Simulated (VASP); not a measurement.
# K (Fm-3m) in VASP: further runs

K is run at these levels: PBEsol; tasks: single point, relaxation of cell and atoms.

Program: VASP 6.6.1. These are calculated values, not measurements. Logs are shortened: lines on timing, memory, paths and dates and some standing lists are left out, and cuts for length are marked.

## 1. The cell of the first run

It takes space group Fm-3m (No. 225, cubic). Conventional cell: a = 5.211 Å, b = 5.211 Å, c = 5.211 Å, α = 90.00°, β = 90.00°, γ = 90.00°. K (site symmetry m-3m) has 12 K at 3.68 Å within 4.8 Å.

This isn't the form of K at room conditions, which is bcc.

## 2. Single point, PBEsol

Contents of INCAR:

```
SYSTEM = K
PREC = Accurate ; ENCUT = 500
EDIFF = 1E-6 ; ISMEAR = -1
SIGMA = 0.08 ; LREAL = .False.
LASPH = .True. ; NELM = 120
ALGO = Normal ; ISIF = 2
LWAVE = .False. ; LCHARG = .False.
GGA = PS ; NBANDS = 10
GGA_COMPAT = .False.
```

Contents of KPOINTS:

```
Automatic mesh
0
Gamma
  13 13 13
  0 0 0
```

Contents of POSCAR:

```
K
1.0
    0.0000000000      2.6055160996      2.6055160996
    2.6055160996      0.0000000000      2.6055160996
    2.6055160996      2.6055160996      0.0000000000
K
1
Direct
    0.0000000000      0.0000000000      0.0000000000
```

Potentials or basis: VASP PAW PBE potentials, release 64 (K_sv).

On the command line:

```sh
$ cat potpaw_PBE.64/K_sv/POTCAR > POTCAR
$ mpirun -np 1 vasp_std > vasp.out
```

OUTCAR:

```text
SYSTEM = K
   PREC = Accurate
   ENCUT = 500
   EDIFF = 1E-6
   ISMEAR = -1
   LREAL = .False.
   LASPH = .True.
   NELM = 120
   ISIF = 2
   GGA = PS

 ion  position               nearest neighbor table
   1  0.000  0.000  0.000-

  LATTYP: Found a face centered cubic cell.
 ALAT       =     5.2110321992

  Lattice vectors:

 A1 = (   0.0000000000,   2.6055160996,   2.6055160996)
 A2 = (   2.6055160996,   0.0000000000,   2.6055160996)
 A3 = (   2.6055160996,   2.6055160996,   0.0000000000)

Analysis of symmetry for initial positions (statically):
=====================================================================
 Subroutine PRICEL returns:
 Original cell was already a primitive cell.

 Routine SETGRP: Setting up the symmetry group for a
 face centered cubic supercell.

 Subroutine GETGRP returns: Found 48 space group operations
 (whereof 48 operations were pure point group operations)
 out of a pool of 48 trial point group operations.

The static configuration has the point symmetry O_h .

Analysis of symmetry for dynamics (positions and initial velocities):
=====================================================================
 Subroutine PRICEL returns:
 Original cell was already a primitive cell.

 Routine SETGRP: Setting up the symmetry group for a
 face centered cubic supercell.

 Subroutine GETGRP returns: Found 48 space group operations
 (whereof 48 operations were pure point group operations)
 out of a pool of 48 trial point group operations.

The dynamic configuration has the point symmetry O_h .

 Subroutine INISYM returns: Found 48 space group operations
 (whereof 48 operations are pure point group operations),
 and found     1 'primitive' translations

----------------------------------------------------------------------------------------

                                     Primitive cell

  volume of cell :      35.3762

  direct lattice vectors                    reciprocal lattice vectors
     0.000000000  2.605516100  2.605516100    -0.191900561  0.191900561  0.191900561
     2.605516100  0.000000000  2.605516100     0.191900561 -0.191900561  0.191900561
     2.605516100  2.605516100  0.000000000     0.191900561  0.191900561 -0.191900561

  length of vectors
     3.684756205  3.684756205  3.684756205     0.332381521  0.332381521  0.332381521

[... 74 lines left out ...]
   LSORBIT =      F    spin-orbit coupling
   LASPH  =      T    aspherical Exc in radial PAW
   ENCUT  =  500.0 eV  36.75 Ry    6.06 a.u.   6.72  6.72  6.72*2*pi/ulx,y,z
   NELM   =    120;   NELMIN=  2; NELMDL= -5     # of ELM steps
   EDIFF  = 0.1E-05   stopping-criterion for ELM
   LREAL  =      F    real-space projection
   EDIFFG = 0.1E-04   stopping-criterion for IOM
   NSW    =      0    number of steps for IOM
   IBRION =     -1    ionic relax: 0-MD 1-quasi-New 2-CG
   NFREE  =      0    steps in history (QN), initial steepest desc. (CG)
   ISIF   =      2    stress and relaxation
   ISYM   =      2    0-nonsym 1-usesym 2-fastsym
   POTIM  = 0.5000    time-step for ionic-motion
   TEBEG  =    0.0;   TEEND  =   0.0 temperature during run
   PSTRESS=    0.0 pullay stress
   NELECT =       9.0000    total number of electrons
   NUPDOWN=      -1.0000    fix difference up-down
   EMIN   =  10.00;   EMAX   =-10.00  energy-range for DOS
   EFERMI =   0.00;   METHOD = LEGACY
   ISMEAR =    -1;   SIGMA  =   0.08  broadening in eV -4-tet -1-fermi 0-gaus
   EFERMI_NEDOS =   21; number of points for ismear=-14 and -15
   IALGO  =     38    algorithm
   IMIX   =      4    mixing-type and parameters
     AMIX     =   0.40;   BMIX     =  1.00
     AMIX_MAG =   1.60;   BMIX_MAG =  1.00
  volume/ion in A,a.u.               =      35.38       238.73
  Fermi-wavevector in a.u.,A,eV,Ry     =   1.037334  1.960277 14.640707  1.076062
  Thomas-Fermi vector in A             =   2.171767
   LORBIT       =      0    0 simple, 1 ext, 2 COOP (PROOUT), +10 PAW based schemes
   GGA     = PS    functional components
   LHFCALC =     F    Hartree Fock is set to
   AEXX    =    0.0000 exact exchange contribution
   IVDW    =     0    specifies the selected vdW correction
   LEPSILON=     F    determine dielectric tensor
   LRPA    =     F    only Hartree local field effects (RPA)
 non-spin polarized calculation
  energy-cutoff  :      500.00
  volume of cell :       35.38
 maximum number of plane-waves:       914
   NGX = 13   NGY = 13   NGZ = 13

 number of electron       8.9999999 magnetization

 Free energy of the ion-electron system (eV)
  ---------------------------------------------------
  ext. energy  EPLUGINS =         0.00000000
  ---------------------------------------------------
  free energy    TOTEN  =        -0.54388421 eV

  energy without entropy =       -0.52717309  energy(sigma->0) =       -0.53552865

 E-fermi :   2.2484     XC(G=0):  -7.9123

 val. band max:        2.2357992231   @ k =   0.4615   0.3846   0.0000
 cond. band min:       2.2740022324   @ k =   0.4615   0.4615   0.0000
 fundamental gap:      0.0382030094
 Fermi energy:         2.2484362071

 k-point     1 :       0.0000    0.0000    0.0000
  band No.  band energies     occupation
      1     -29.8280      2.00000
      2     -13.0717      2.00000
      3     -13.0717      2.00000
      4     -13.0717      2.00000
      5      -1.0762      2.00000
      6       6.7686      0.00000
      7       6.7686      0.00000
      8       6.7686      0.00000
      9       8.8163      0.00000
     10       8.8163      0.00000
[... 287 lines left out ...]
 k-point    24 :       0.4615    0.1538    0.0000
  band No.  band energies     occupation
      1     -29.7329      2.00000
      2     -13.6771      2.00000
      3     -13.2306      2.00000
      4     -13.1881      2.00000
      5       2.1388      1.59480
      6       3.8846      0.00000
      7       5.7553      0.00000
      8       6.9486      0.00000
      9       9.4749      0.00000
     10      10.2681      0.00000

 [... further k-points ...]
[... 5 lines left out ...]
  --------------------------------------------------------------------------------------
  -------------------------------------------------------------------------------------
  Total        2.0111056      2.0111056      2.0111056     -0.0000000      0.0000000     -0.0000000
  in kB       91.0823405     91.0823405     91.0823405     -0.0000000      0.0000000     -0.0000000
  external PRESSURE =      91.0823405 kB  Pullay stress =       0.0000000 kB

 VOLUME and BASIS-vectors are now :
 -----------------------------------------------------------------------------
  energy-cutoff  :      500.00
  volume of cell :       35.38
      direct lattice vectors                 reciprocal lattice vectors
     0.000000000  2.605516100  2.605516100    -0.191900561  0.191900561  0.191900561
     2.605516100  0.000000000  2.605516100     0.191900561 -0.191900561  0.191900561
     2.605516100  2.605516100  0.000000000     0.191900561  0.191900561 -0.191900561

 POSITION                                       TOTAL-FORCE (eV/Angst)
 -----------------------------------------------------------------------------------
      0.00000      0.00000      0.00000         0.000000      0.000000      0.000000
 -----------------------------------------------------------------------------------
    total drift:                               -0.000000      0.000000      0.000000

  FREE ENERGIE OF THE ION-ELECTRON SYSTEM (eV)
  ---------------------------------------------------
  free  energy   TOTEN  =        -0.5438842139 eV

  energy  without entropy=       -0.5271730950  energy(sigma->0) =       -0.53552865
```

Wall time 42 s (1 thread of Intel Xeon 8481C, shared host); peak memory 0.17 GiB.

What came out:

| Item | Value |
| --- | --- |
| Free energy | -0.5439 eV |
| Pressure | 9.1 GPa |
| Band gap on the k mesh | zero (an odd number of electrons rules out a gap without spin polarisation) |

Caveat: the cell stands under pressure; the PAW data sets were made with another functional, which shifts forces and pressure a little.

## 3. Relaxation of cell and atoms, PBEsol, target pressure 9.1 GPa, at which the enthalpy is minimised

Contents of INCAR:

```
SYSTEM = K
ALGO     = Normal         ! electronic algorithm
EDIFF    = 1E-7           ! SCF threshold, eV
EDIFFG   = -0.005         ! ionic threshold
ENCUT    = 500            ! plane-wave cutoff, eV
GGA      = PS             ! functional
GGA_COMPAT= .False.      
IBRION   = 2              ! ionic algorithm
ISIF     = 3              ! what is computed and relaxed
ISMEAR   = -1             ! smearing method
LASPH    = .True.         ! aspherical terms in the spheres
LCHARG   = .False.        ! write CHGCAR
LREAL    = .False.        ! projectors in reciprocal space
LWAVE    = .False.        ! write WAVECAR
NELM     = 120            ! most SCF steps
NELMIN   = 4            
NSW      = 60             ! ionic steps
PREC     = Accurate       ! precision mode
PSTRESS  = 91.0         
SIGMA    = 0.08           ! smearing width, eV
```

Contents of KPOINTS:

```
k-points
0
Gamma
  13 13 13
  0 0 0
```

POSCAR is that of step 2.

Potentials or basis: VASP PAW PBE potentials, release 64 (K_sv).

On the command line:

```sh
$ cat potpaw_PBE.64/K_sv/POTCAR > POTCAR
$ mpirun -np 1 vasp_std > vasp.out
```

It took 25 s on 1 thread of Intel Xeon 8481C, shared host; peak memory 0.17 GiB.

The run converged. Its results:

* Free energy: -0.5419 eV
* Relaxed volume: 35.34 Å³/atom
* Relaxed cell: a = 3.684 Å, b = 3.684 Å, c = 3.684 Å, α = 60.00°, β = 60.00°, γ = 60.00°
* Space group after relaxing (to 0.1 Å): Fm-3m (No. 225)
* Energy change on relaxing (the run minimises the enthalpy): +2.0 meV/atom
* Ionic steps: 2
* Pressure after relaxing: 9.1 GPa
* Band gap on the k mesh: zero (an odd number of electrons rules out a gap without spin polarisation)

The path:
| step | energy change (eV) | largest force (eV/Å) | pressure (GPa) | volume (Å³) |
| --- | --- | --- | --- | --- |
| 1 | 0.0000 | 0.0000 | 9.07 | 35.38 |
| 2 | 0.0020 | 0.0000 | 9.10 | 35.34 |

Final structure:
```
K
1.0
     0.00000    2.60467    2.60467
     2.60467    0.00000    2.60467
     2.60467    2.60467    0.00000
K
1
Direct
  0.00000 0.00000 0.00000
```

Levels at points of the mesh, in eV from the Fermi level:
```
           k point  band 1  band 2  band 3  band 4  band 5  band 6  band 7  band 8
(0.00, 0.00, 0.00)  -32.08  -15.32  -15.32  -15.32   -3.33    4.52    4.52    4.52
```

Caveat: the cell is relaxed towards a set pressure, so the run minimises the enthalpy, not the energy; the PAW data sets were made with another functional, which shifts forces and pressure a little.

The gap in the log of VASP goes by the Fermi energy; the results here count the filled bands.